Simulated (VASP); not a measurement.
# HfS2 in VASP: single point with PBE+D3(BJ)

Aim: the single point of HfS2 with PBE+D3(BJ).

Program: VASP 6.6.1. These are calculated values, not measurements. Logs are shortened: lines on timing, memory, paths and dates and some standing lists are left out, and cuts for length are marked.

## Step 1: The cell of the first run

The cell holds a slab with vacuum, 3 atoms: a = 3.594 Å, b = 3.594 Å, c = 22.480 Å, α = 90.00°, β = 90.00°, γ = 120.00°.

## Step 2: Single point, PBE+D3(BJ)

File INCAR:

```
PREC = Accurate ; ENCUT = 400
EDIFF = 1E-6 ; ISMEAR = 0
SIGMA = 0.04 ; LREAL = F
LASPH = T ; NELM = 120
ALGO = Normal ; ISIF = 2
LWAVE = F ; LCHARG = T
LDIPOL = T ; IDIPOL = 3
DIPOL = 0.5 0.5 0.400 ; GGA = PE
IVDW = 12 ; LELF = T
LVHAR = T ; LVACPOTAV = T
NBANDS = 18 ; GGA_COMPAT = F
NELMDL = -8
```

File KPOINTS:

```
Automatic mesh
0
Gamma
  12 12 1
```

File POSCAR:

```
HfS2
1.0
    3.5941797334      0.0000000000      0.0000000000
   -1.7970898667      3.1126509549      0.0000000000
    0.0000000000      0.0000000000     22.4800000000
S Hf
2 1
Direct
    0.3333333333      0.6666666667      0.3345931901
    0.6666666667      0.3333333333      0.4650001618
    0.0000000000      0.0000000000      0.3997110781
```

Potentials or basis: VASP PAW PBE potentials, release 64 (S, Hf_pv).

The run is started by

```
$ cat potpaw_PBE.64/S/POTCAR potpaw_PBE.64/Hf_pv/POTCAR > POTCAR
$ mpirun -np 1 vasp_std > vasp.out
```

OUTCAR:

```text
PREC = Accurate
   ENCUT = 400
   EDIFF = 1E-6
   ISMEAR = 0
   LREAL = F
   LASPH = T
   NELM = 120
   ISIF = 2
   GGA = PE
   IVDW = 12
   NELMDL = -8
 IVDW          = 12

 ion  position               nearest neighbor table
   1  0.333  0.667  0.335-   3 2.54   3 2.54   3 2.54
   2  0.667  0.333  0.465-   3 2.54   3 2.54   3 2.54
   3  0.000  0.000  0.400-   1 2.54   1 2.54   1 2.54   2 2.54   2 2.54   2 2.54

  LATTYP: Found a hexagonal cell.
 ALAT       =     3.5941797334
 C/A-ratio  =     6.2545564405

  Lattice vectors:

 A1 = (   3.5941797334,   0.0000000000,   0.0000000000)
 A2 = (  -1.7970898667,   3.1126509549,   0.0000000000)
 A3 = (   0.0000000000,   0.0000000000,  22.4800000000)

Analysis of symmetry for initial positions (statically):
=====================================================================
 Subroutine PRICEL returns:
 Original cell was already a primitive cell.

 Routine SETGRP: Setting up the symmetry group for a
 hexagonal supercell.

 Subroutine GETGRP returns: Found  6 space group operations
 (whereof  6 operations were pure point group operations)
 out of a pool of 24 trial point group operations.

The static configuration has the point symmetry C_3v.

Analysis of symmetry for dynamics (positions and initial velocities):
=====================================================================
 Subroutine PRICEL returns:
 Original cell was already a primitive cell.

 Routine SETGRP: Setting up the symmetry group for a
 hexagonal supercell.

 Subroutine GETGRP returns: Found  6 space group operations
 (whereof  6 operations were pure point group operations)
 out of a pool of 24 trial point group operations.

The dynamic configuration has the point symmetry C_3v.

 Subroutine INISYM returns: Found  6 space group operations
 (whereof  6 operations are pure point group operations),
 and found     1 'primitive' translations

----------------------------------------------------------------------------------------

                                     Primitive cell

  volume of cell :     251.4934

  direct lattice vectors                    reciprocal lattice vectors
     3.594179733  0.000000000  0.000000000     0.278227600  0.160634780  0.000000000
    -1.797089867  3.112650955  0.000000000     0.000000000  0.321269559  0.000000000
     0.000000000  0.000000000 22.480000000     0.000000000  0.000000000  0.044483986

  length of vectors
     3.594179733  3.594179733 22.480000000     0.321269559  0.321269559  0.044483986

  position of ions in fractional coordinates (direct lattice)
     0.333333333  0.666666667  0.334593190
     0.666666667  0.333333333  0.465000162
     0.000000000  0.000000000  0.399711078

  ion indices of the primitive-cell ions
   primitive index   ion index
                 1           1
                 2           2
                 3           3

----------------------------------------------------------------------------------------

 KPOINTS: Automatic mesh

Automatic generation of k-mesh.
 Grid dimensions read from file:
 generate k-points for:   12   12    1

 Generating k-lattice:

  Cartesian coordinates                     Fractional coordinates (reciprocal lattice)
     0.023185633  0.013386232  0.000000000     0.083333333 -0.000000000  0.000000000
     0.000000000  0.026772463  0.000000000     0.000000000  0.083333333  0.000000000
     0.000000000  0.000000000  0.044483986     0.000000000  0.000000000  1.000000000

  Length of vectors
     0.026772463  0.026772463  0.044483986

  Shift w.r.t. Gamma in fractional coordinates (k-lattice)
     0.000000000  0.000000000  0.000000000

 Subroutine IBZKPT returns following result:
 ===========================================

 Found     19 irreducible k-points:

 Following reciprocal coordinates:
            Coordinates               Weight
  0.000000  0.000000  0.000000      1.000000
  0.083333 -0.000000  0.000000      6.000000
  0.166667  0.000000  0.000000      6.000000
  0.250000 -0.000000  0.000000      6.000000
  0.333333  0.000000  0.000000      6.000000
  0.416667 -0.000000  0.000000      6.000000
[... 11 lines left out ...]
  0.333333  0.250000  0.000000     12.000000
  0.333333  0.333333  0.000000      2.000000
   k-points           NKPTS =     19   k-points in BZ     NKDIM =     19   number of bands    NBANDS=     18
   number of dos      NEDOS =    301   number of ions     NIONS =      3
   total plane-waves  NPLWV =  86400
   dimension x,y,z NGX =    24 NGY =   24 NGZ =  150
   dimension x,y,z NGXF=    48 NGYF=   48 NGZF=  300
   ions per type =               2   1
   NGX,Y,Z   is equivalent  to a cutoff of  11.10, 11.10, 11.09 a.u.
   NGXF,Y,Z  is equivalent  to a cutoff of  22.20, 22.20, 22.19 a.u.
 SYSTEM =  unknown system
   PREC   = accura    normal or accurate (medium, high low for compatibility)
   ISTART =      0    job   : 0-new  1-cont  2-samecut
   ICHARG =      2    charge: 1-file 2-atom 10-const
   ISPIN  =      1    spin polarized calculation?
   LNONCOLLINEAR =      F non collinear calculations
   LSORBIT =      F    spin-orbit coupling
   LASPH  =      T    aspherical Exc in radial PAW
   ENCUT  =  400.0 eV  29.40 Ry    5.42 a.u.   5.86  5.86 36.66*2*pi/ulx,y,z
   NELM   =    120;   NELMIN=  2; NELMDL= -8     # of ELM steps
   EDIFF  = 0.1E-05   stopping-criterion for ELM
   LREAL  =      F    real-space projection
   EDIFFG = 0.1E-04   stopping-criterion for IOM
   NSW    =      0    number of steps for IOM
   IBRION =     -1    ionic relax: 0-MD 1-quasi-New 2-CG
   NFREE  =      0    steps in history (QN), initial steepest desc. (CG)
   ISIF   =      2    stress and relaxation
   ISYM   =      2    0-nonsym 1-usesym 2-fastsym
   POTIM  = 0.5000    time-step for ionic-motion
   TEBEG  =    0.0;   TEEND  =   0.0 temperature during run
   PSTRESS=    0.0 pullay stress
   NELECT =      22.0000    total number of electrons
   NUPDOWN=      -1.0000    fix difference up-down
   EMIN   =  10.00;   EMAX   =-10.00  energy-range for DOS
   EFERMI =   0.00;   METHOD = LEGACY
   ISMEAR =     0;   SIGMA  =   0.04  broadening in eV -4-tet -1-fermi 0-gaus
   EFERMI_NEDOS =   21; number of points for ismear=-14 and -15
   IALGO  =     38    algorithm
   IMIX   =      4    mixing-type and parameters
     AMIX     =   0.40;   BMIX     =  1.00
     AMIX_MAG =   1.60;   BMIX_MAG =  1.00
  volume/ion in A,a.u.               =      83.83       565.72
  Fermi-wavevector in a.u.,A,eV,Ry     =   0.726731  1.373322  7.185749  0.528138
  Thomas-Fermi vector in A             =   1.817777
   LORBIT       =      0    0 simple, 1 ext, 2 COOP (PROOUT), +10 PAW based schemes
   GGA     = PE    functional components
   LHFCALC =     F    Hartree Fock is set to
   AEXX    =    0.0000 exact exchange contribution
   IVDW    =    12    specifies the selected vdW correction
   LEPSILON=     F    determine dielectric tensor
   LRPA    =     F    only Hartree local field effects (RPA)
 non-spin polarized calculation
 Gauss-broadening in eV      SIGMA  =   0.04
  energy-cutoff  :      400.00
  volume of cell :      251.49
 maximum number of plane-waves:      4600
 NGX is ok and might be reduce to    24
   NGX = 11   NGY = 11   NGZ = 73

 number of electron      21.9999998 magnetization

 dipolmoment           0.000000      0.000000      0.000790 electrons x Angstroem

 Free energy of the ion-electron system (eV)
  ---------------------------------------------------
  ext. energy  EPLUGINS =         0.00000000
  ---------------------------------------------------
  free energy    TOTEN  =       -22.90926186 eV

  energy without entropy =      -22.90926186  energy(sigma->0) =      -22.90926186

 E-fermi :  -3.5614     XC(G=0):  -2.9919

 val. band max:       -3.7627141564   @ k =   0.0000   0.0000   0.0000
 cond. band min:      -2.6204817404   @ k =   0.5000  -0.0000   0.0000
 fundamental gap:      1.1422324160
 Fermi energy:        -3.5614346366

 k-point     1 :       0.0000    0.0000    0.0000
  band No.  band energies     occupation
      1     -34.4110      2.00000
      2     -34.2965      2.00000
      3     -34.2965      2.00000
      4     -16.6879      2.00000
      5     -15.3006      2.00000
      6      -7.9789      2.00000
[... 10 lines left out ...]
     17       1.9180      0.00000
     18       2.1570      0.00000

 k-point     2 :       0.0833   -0.0000    0.0000
  band No.  band energies     occupation
      1     -34.4082      2.00000
      2     -34.3110      2.00000
      3     -34.2998      2.00000
      4     -16.6050      2.00000
      5     -15.3037      2.00000
      6      -7.8856      2.00000
[... 10 lines left out ...]
     17       1.8793      0.00000
     18       2.3237      0.00000

 k-point     3 :       0.1667    0.0000    0.0000
  band No.  band energies     occupation
      1     -34.4006      2.00000
      2     -34.3502      2.00000
      3     -34.3086      2.00000
      4     -16.3718      2.00000
      5     -15.3114      2.00000
      6      -7.6337      2.00000
[... 10 lines left out ...]
     17       2.3637      0.00000
     18       2.7360      0.00000

 k-point     4 :       0.2500   -0.0000    0.0000
  band No.  band energies     occupation
      1     -34.4042      2.00000
      2     -34.3892      2.00000
      3     -34.3207      2.00000
      4     -16.0391      2.00000
      5     -15.3133      2.00000
      6      -7.4516      2.00000
[... 270 lines left out ...]
      4     -15.3050      2.00000
      5     -15.2849      2.00000
      6      -7.8037      2.00000
[... 10 lines left out ...]
     17       4.0894      0.00000
     18       4.3321      0.00000

 k-point    18 :       0.3333    0.2500    0.0000
  band No.  band energies     occupation
      1     -34.4690      2.00000
      2     -34.4079      2.00000
      3     -34.3650      2.00000
      4     -15.2851      2.00000
      5     -15.1468      2.00000
      6      -7.8859      2.00000
[... 10 lines left out ...]
     17       4.0874      0.00000
     18       4.5412      0.00000

 k-point    19 :       0.3333    0.3333    0.0000
  band No.  band energies     occupation
      1     -34.4429      2.00000
      2     -34.4427      2.00000
      3     -34.3637      2.00000
      4     -15.1956      2.00000
      5     -15.1805      2.00000
      6      -7.5516      2.00000
[... 10 lines left out ...]
     17       4.1591      0.00000
     18       5.3994      0.00000

------------------------ aborting loop because EDIFF is reached ----------------------------------------

 Edisp (eV)   -0.69440

 E8    (eV) :    -0.3187

  FORCE on cell =-STRESS in cart. coord.  units (eV):
  Direction    XX          YY          ZZ          XY          YZ          ZX
  --------------------------------------------------------------------------------------
  -------------------------------------------------------------------------------------
  Total       0.21231     0.21231    -0.20090     0.00000    -0.00000     0.00000
  in kB       1.35255     1.35255    -1.27987     0.00000    -0.00000     0.00000
  external pressure =        0.48 kB  Pullay stress =        0.00 kB

 VOLUME and BASIS-vectors are now :
 -----------------------------------------------------------------------------
  energy-cutoff  :      400.00
  volume of cell :      251.49
      direct lattice vectors                 reciprocal lattice vectors
     3.594179733  0.000000000  0.000000000     0.278227600  0.160634780  0.000000000
    -1.797089867  3.112650955  0.000000000     0.000000000  0.321269559  0.000000000
     0.000000000  0.000000000 22.480000000     0.000000000  0.000000000  0.044483986

 POSITION                                       TOTAL-FORCE (eV/Angst)
 -----------------------------------------------------------------------------------
     -0.00000      2.07510      7.52165        -0.000000     -0.000000      0.040944
      1.79709      1.03755     10.45320        -0.000000      0.000000     -0.076231
      0.00000      0.00000      8.98551         0.000000     -0.000000      0.035287
 -----------------------------------------------------------------------------------
    total drift:                                0.000000      0.000000     -0.000326

  FREE ENERGIE OF THE ION-ELECTRON SYSTEM (eV)
  ---------------------------------------------------
  free  energy   TOTEN  =       -23.6036657605 eV

  energy  without entropy=      -23.6036657605  energy(sigma->0) =      -23.60366576

 vacuum level on the upper side and lower side of the slab         2.535         2.522
```

Run time: 98 s. Hardware: 1 thread of Intel Xeon 8481C, shared host; peak memory 0.28 GiB.

Results:

```yaml
Free_energy: -23.6037 eV
Largest_force: 0.076 eV/Å
Band_gap_on_the_k_mesh: 1.14 eV (least direct gap 2.07 eV)
Dispersion_energy_per_atom: -0.231 eV
```

Forces on the atoms (eV/Å):
```
S    0.000  0.000  0.041
S    0.000  0.000 -0.076
Hf   0.000  0.000  0.035
```

Caveat: spin-orbit coupling is left out, which moves the levels of the heavy elements.
